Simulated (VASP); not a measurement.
Here is a VASP 6.6.1 calculation.

Contents of INCAR:

```
ALGO = Normal
EDIFF = 1E-6
ENCUT = 500
GGA = PE
GGA_COMPAT = F
ISIF = 2
ISMEAR = -1
LASPH = T
LCHARG = F
LREAL = F
LWAVE = F
NBANDS = 13
NELM = 120
PREC = Accurate
SIGMA = 0.05
```

The input KPOINTS:

```
k-points
0
Gamma
  5 5 5
```

POSCAR

```
W
1.0
    0.0000000000      2.0182384195      2.0182384195
    2.0182384195      0.0000000000      2.0182384195
    2.0182384195      2.0182384195      0.0000000000
W
1
Direct
    0.0000000000      0.0000000000      0.0000000000
```

Potentials or basis: VASP PAW PBE potentials, release 64 (W_sv).

Command:

```sh
$ cat potpaw_PBE.64/W_sv/POTCAR > POTCAR
$ mpirun -np 1 vasp_std > vasp.out
```

Predict the pressure.

-0.1 GPa.

What does it give for the band gap on the k mesh?

Zero (bands 7 and 8 overlap by 2.08 eV).

Caveat: the k points lie up to 0.54 Å⁻¹ apart, too coarse for converged energies and pressures of a metal; spin-orbit coupling is left out, which moves the levels of the heavy elements.

The PBE single point behind this needed 1.9 s (wall time) on one MPI rank of Intel Xeon 8481C. The host was shared with other jobs, which can slow a run.
